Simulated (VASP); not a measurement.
# MoSe3 (P-6m2) in VASP: single point with PBE

Aim: the single point of MoSe3 with PBE.

Everything below comes from runs of VASP 6.6.1. Logs are shortened: lines on timing, memory, paths and dates and some standing lists are left out, and cuts for length are marked.

### 1 The cell of the first run

It takes space group P-6m2 (No. 187, hexagonal). Conventional cell: a = 3.230 Å, b = 3.230 Å, c = 10.165 Å, α = 90.00°, β = 90.00°, γ = 120.00°. Within 3.3 Å of Mo (site symmetry -6m2) lie 6 Se at 2.53 Å and 6 Mo at 3.23 Å. Within 3.5 Å of Se (site symmetry 3m) lie 3 Mo at 2.53 Å and 7 Se at 3.23 to 3.41 Å. Within 4.2 Å of Se (site symmetry -6m2) lie 12 Se at 3.23 to 3.86 Å.

The cell was built from a structure type or drawn by symmetry, and may not be a known phase.

### 2 Single point, PBE, collinear spin

Contents of INCAR:

```
PREC = Accurate
ENCUT = 500
EDIFF = 1E-6
ISMEAR = 0
SIGMA = 0.1
LREAL = False
LASPH = True
NELM = 200
ALGO = Normal
ISIF = 2
LWAVE = False
LCHARG = False
ISPIN = 2
MAGMOM = 1 0 0 0
LORBIT = 11
LMAXMIX = 4
GGA = PE
NBANDS = 28
GGA_COMPAT = False
```

Contents of KPOINTS:

```
regular mesh
0
Gamma
  6 6 2
```

Contents of POSCAR:

```
MoSe3
1.0
    3.2297923421      0.0000000000      0.0000000000
   -1.6148961710      2.7970822172      0.0000000000
    0.0000000000      0.0000000000     10.1653990438
Mo Se
1 3
Direct
    0.3333333333      0.6666666667      0.5000000000
    0.0000000000      0.0000000000      0.6679629478
    0.0000000000      0.0000000000      0.3320370522
    0.3333333333      0.6666666667      0.0000000000
```

Potentials or basis: VASP PAW PBE potentials, release 64 (Mo_sv, Se).

On the command line:

```
cat potpaw_PBE.64/Mo_sv/POTCAR potpaw_PBE.64/Se/POTCAR > POTCAR
mpirun -np 1 vasp_std > vasp.out
```

OUTCAR:

```text
PREC = Accurate
   ENCUT = 500
   EDIFF = 1E-6
   ISMEAR = 0
   LREAL = False
   LASPH = True
   NELM = 200
   ISIF = 2
   ISPIN = 2
   LORBIT = 11
   GGA = PE

 ion  position               nearest neighbor table
   1  0.333  0.667  0.500-   2 2.53   3 2.53   2 2.53   3 2.53   2 2.53   3 2.53
   2  0.000  0.000  0.668-   1 2.53   1 2.53   1 2.53
   3  0.000  0.000  0.332-   1 2.53   1 2.53   1 2.53
   4  0.333  0.667  0.000-

  LATTYP: Found a hexagonal cell.
 ALAT       =     3.2297923421
 C/A-ratio  =     3.1473847130

  Lattice vectors:

 A1 = (   3.2297923421,   0.0000000000,   0.0000000000)
 A2 = (  -1.6148961710,   2.7970822172,   0.0000000000)
 A3 = (   0.0000000000,   0.0000000000,  10.1653990438)

Analysis of symmetry for initial positions (statically):
=====================================================================
 Subroutine PRICEL returns:
 Original cell was already a primitive cell.

 Routine SETGRP: Setting up the symmetry group for a
 hexagonal supercell.

 Subroutine GETGRP returns: Found 12 space group operations
 (whereof 12 operations were pure point group operations)
 out of a pool of 24 trial point group operations.

The static configuration has the point symmetry D_3h.

Analysis of symmetry for dynamics (positions and initial velocities):
=====================================================================
 Subroutine PRICEL returns:
 Original cell was already a primitive cell.

 Routine SETGRP: Setting up the symmetry group for a
 hexagonal supercell.

 Subroutine GETGRP returns: Found 12 space group operations
 (whereof 12 operations were pure point group operations)
 out of a pool of 24 trial point group operations.

The dynamic configuration has the point symmetry D_3h.

Analysis of structural, dynamic, and magnetic symmetry:
=====================================================================
 Subroutine PRICEL returns:
 Original cell was already a primitive cell.

 Routine SETGRP: Setting up the symmetry group for a
 hexagonal supercell.

 Subroutine GETGRP returns: Found 12 space group operations
 (whereof 12 operations were pure point group operations)
 out of a pool of 24 trial point group operations.

The overall configuration has the point symmetry D_3h.

 Subroutine INISYM returns: Found 12 space group operations
 (whereof 12 operations are pure point group operations),
 and found     1 'primitive' translations

----------------------------------------------------------------------------------------

                                     Primitive cell

  volume of cell :      91.8342

  direct lattice vectors                    reciprocal lattice vectors
     3.229792342  0.000000000  0.000000000     0.309617429  0.178757706  0.000000000
    -1.614896171  2.797082217  0.000000000     0.000000000  0.357515412  0.000000000
     0.000000000  0.000000000 10.165399044     0.000000000  0.000000000  0.098372921

  length of vectors
     3.229792342  3.229792342 10.165399044     0.357515412  0.357515412  0.098372921

  position of ions in fractional coordinates (direct lattice)
     0.333333333  0.666666667  0.500000000
     0.000000000  0.000000000  0.667962948
     0.000000000  0.000000000  0.332037052
     0.333333333  0.666666667  0.000000000

  ion indices of the primitive-cell ions
   primitive index   ion index
                 1           1
                 2           2
                 3           3
                 4           4

----------------------------------------------------------------------------------------

 KPOINTS: regular mesh

Automatic generation of k-mesh.
 Grid dimensions read from file:
 generate k-points for:    6    6    2

 Generating k-lattice:

  Cartesian coordinates                     Fractional coordinates (reciprocal lattice)
     0.051602905  0.029792951  0.000000000     0.166666667 -0.000000000  0.000000000
     0.000000000  0.059585902  0.000000000     0.000000000  0.166666667  0.000000000
     0.000000000  0.000000000  0.049186461     0.000000000  0.000000000  0.500000000

  Length of vectors
     0.059585902  0.059585902  0.049186461

  Shift w.r.t. Gamma in fractional coordinates (k-lattice)
     0.000000000  0.000000000  0.000000000

 Subroutine IBZKPT returns following result:
 ===========================================

 Found     14 irreducible k-points:

 Following reciprocal coordinates:
            Coordinates               Weight
  0.000000  0.000000  0.000000      1.000000
  0.166667  0.000000  0.000000      6.000000
  0.333333  0.000000  0.000000      6.000000
  0.500000  0.000000  0.000000      3.000000
  0.166667  0.166667  0.000000      6.000000
  0.333333  0.166667  0.000000     12.000000
  0.333333  0.333333  0.000000      2.000000
  0.000000  0.000000  0.500000      1.000000
  0.166667  0.000000  0.500000      6.000000
  0.333333  0.000000  0.500000      6.000000
  0.500000  0.000000  0.500000      3.000000
  0.166667  0.166667  0.500000      6.000000
  0.333333  0.166667  0.500000     12.000000
  0.333333  0.333333  0.500000      2.000000
   k-points           NKPTS =     14   k-points in BZ     NKDIM =     14   number of bands    NBANDS=     28
   number of dos      NEDOS =    301   number of ions     NIONS =      4
   total plane-waves  NPLWV =  46080
   dimension x,y,z NGX =    24 NGY =   24 NGZ =   80
   dimension x,y,z NGXF=    48 NGYF=   48 NGZF=  160
   ions per type =               1   3
   NGX,Y,Z   is equivalent  to a cutoff of  12.35, 12.35, 13.08 a.u.
   NGXF,Y,Z  is equivalent  to a cutoff of  24.71, 24.71, 26.17 a.u.
 SYSTEM =  unknown system
   PREC   = accura    normal or accurate (medium, high low for compatibility)
   ISTART =      0    job   : 0-new  1-cont  2-samecut
   ICHARG =      2    charge: 1-file 2-atom 10-const
   ISPIN  =      2    spin polarized calculation?
   LNONCOLLINEAR =      F non collinear calculations
   LSORBIT =      F    spin-orbit coupling
   LASPH  =      T    aspherical Exc in radial PAW
   ENCUT  =  500.0 eV  36.75 Ry    6.06 a.u.   5.89  5.89 18.53*2*pi/ulx,y,z
   NELM   =    200;   NELMIN=  2; NELMDL= -5     # of ELM steps
   EDIFF  = 0.1E-05   stopping-criterion for ELM
   LREAL  =      F    real-space projection
[... 7 lines left out ...]
   TEBEG  =    0.0;   TEEND  =   0.0 temperature during run
   PSTRESS=    0.0 pullay stress
   NELECT =      32.0000    total number of electrons
   NUPDOWN=      -1.0000    fix difference up-down
   EMIN   =  10.00;   EMAX   =-10.00  energy-range for DOS
   EFERMI =   0.00;   METHOD = LEGACY
   ISMEAR =     0;   SIGMA  =   0.10  broadening in eV -4-tet -1-fermi 0-gaus
   EFERMI_NEDOS =   21; number of points for ismear=-14 and -15
   IALGO  =     38    algorithm
   IMIX   =      4    mixing-type and parameters
     AMIX     =   0.40;   BMIX     =  1.00
     AMIX_MAG =   1.60;   BMIX_MAG =  1.00
  volume/ion in A,a.u.               =      22.96       154.93
  Fermi-wavevector in a.u.,A,eV,Ry     =   1.152011  2.176986 18.056700  1.327130
  Thomas-Fermi vector in A             =   2.288665
   LORBIT       =     11    0 simple, 1 ext, 2 COOP (PROOUT), +10 PAW based schemes
   GGA     = PE    functional components
   LHFCALC =     F    Hartree Fock is set to
   AEXX    =    0.0000 exact exchange contribution
   IVDW    =     0    specifies the selected vdW correction
   LEPSILON=     F    determine dielectric tensor
   LRPA    =     F    only Hartree local field effects (RPA)
 spin polarized calculation
 Gauss-broadening in eV      SIGMA  =   0.10
  energy-cutoff  :      500.00
  volume of cell :       91.83
 maximum number of plane-waves:      2352
 NGX is ok and might be reduce to    24
   NGX = 11   NGY = 11   NGZ = 37

 number of electron      32.0000000 magnetization       0.0263441

 number of electron      32.0000000 magnetization      -0.2064033

 Free energy of the ion-electron system (eV)
  ---------------------------------------------------
  ext. energy  EPLUGINS =         0.00000000
  ---------------------------------------------------
  free energy    TOTEN  =       -22.33292009 eV

  energy without entropy =      -22.31887692  energy(sigma->0) =      -22.32589850

 E-fermi :   4.1400     XC(G=0):  -9.9501

 val. band max:        4.1302836617   @ k =   0.5000   0.0000   0.5000
 cond. band min:       4.1518074677   @ k =   0.3333   0.1667   0.0000
 fundamental gap:      0.0215238059
 Fermi energy:         4.1399648189

 spin component 1

 k-point     1 :       0.0000    0.0000    0.0000
  band No.  band energies     occupation
      1     -56.5434      1.00000
      2     -30.7149      1.00000
      3     -30.4965      1.00000
      4     -30.4965      1.00000
      5     -10.1433      1.00000
      6      -9.1736      1.00000
[... 20 lines left out ...]
     27      15.4520      0.00000
[... 380 lines left out ...]
      5      -7.8353      1.00000
      6      -7.8243      1.00000
[... 20 lines left out ...]
     27      15.1888      0.00000
     28      16.7204      0.00000
 Fermi energy:         4.1399648189

 spin component 2

 k-point     1 :       0.0000    0.0000    0.0000
  band No.  band energies     occupation
      1     -56.5496      1.00000
      2     -30.7216      1.00000
      3     -30.5034      1.00000
      4     -30.5034      1.00000
      5     -10.1474      1.00000
      6      -9.1754      1.00000
[... 20 lines left out ...]
     27      15.4491      0.00000
[... 381 lines left out ...]
      6      -7.8263      1.00000
[... 20 lines left out ...]
     27      15.1749      0.00000
     28      16.6899      0.00000

------------------------ aborting loop because EDIFF is reached ----------------------------------------

  FORCE on cell =-STRESS in cart. coord.  units (eV):
  Direction    XX          YY          ZZ          XY          YZ          ZX
  --------------------------------------------------------------------------------------
  -------------------------------------------------------------------------------------
  Total       -0.3224977     -0.3224977      0.5576939     -0.0000000     -0.0000000      0.0000000
  in kB       -5.6264301     -5.6264301      9.7297624     -0.0000000     -0.0000000      0.0000000
  external PRESSURE =      -0.5076993 kB  Pullay stress =       0.0000000 kB

 VOLUME and BASIS-vectors are now :
 -----------------------------------------------------------------------------
  energy-cutoff  :      500.00
  volume of cell :       91.83
      direct lattice vectors                 reciprocal lattice vectors
     3.229792342  0.000000000  0.000000000     0.309617429  0.178757706  0.000000000
    -1.614896171  2.797082217  0.000000000     0.000000000  0.357515412  0.000000000
     0.000000000  0.000000000 10.165399044     0.000000000  0.000000000  0.098372921

 POSITION                                       TOTAL-FORCE (eV/Angst)
 -----------------------------------------------------------------------------------
     -0.00000      1.86472      5.08270        -0.000000     -0.000000      0.000000
      0.00000      0.00000      6.79011         0.000000      0.000000      0.011169
      0.00000      0.00000      3.37529         0.000000      0.000000     -0.011169
     -0.00000      1.86472      0.00000         0.000000     -0.000000      0.000000
 -----------------------------------------------------------------------------------
    total drift:                                0.000000     -0.000000     -0.000000

  FREE ENERGIE OF THE ION-ELECTRON SYSTEM (eV)
  ---------------------------------------------------
  free  energy   TOTEN  =       -22.3329200915 eV

  energy  without entropy=      -22.3188769171  energy(sigma->0) =      -22.32589850

 total charge

# of ion       s       p       d       tot
------------------------------------------
    1        2.277   6.192   3.957  12.426
    2        1.488   2.309   0.067   3.865
    3        1.488   2.309   0.067   3.865
    4        1.518   2.021   0.016   3.554
--------------------------------------------------
tot          6.772  12.831   4.107  23.710

 magnetization (x)

# of ion       s       p       d       tot
------------------------------------------
    1       -0.000  -0.001  -0.009  -0.010
    2       -0.000  -0.001  -0.000  -0.001
    3       -0.000  -0.001  -0.000  -0.001
    4       -0.002  -0.112   0.000  -0.114
--------------------------------------------------
tot         -0.003  -0.115  -0.010  -0.127
```

Run time: 47 s. Hardware: 1 thread of AMD EPYC 9R45 (Zen 5), shared host; peak memory 0.23 GiB.

Results:

- Free energy: -22.3329 eV
- Pressure: -0.1 GPa
- Largest force: 0.011 eV/Å
- Net moment: -0.21 μB per cell
- Site moments: Mo -0.01; Se -0.00, -0.11 (each value once) μB
- Valence electrons inside the program's atomic spheres: Mo 12.43; Se 3.87, 3.55 (each value once)

Forces in eV/Å, atoms in the order of the input:
```
Mo   0.000  0.000  0.000
Se   0.000  0.000  0.011
Se   0.000  0.000 -0.011
Se   0.000  0.000  0.000
```

Stress tensor (GPa, compression positive):
```
-0.56  0.00  0.00
 0.00 -0.56  0.00
 0.00  0.00  0.97
```

Caveat: the k points lie up to 0.37 Å⁻¹ apart; this functional lacks dispersion, which binds the layers, so the pressure and a relaxed spacing across them are unreliable.
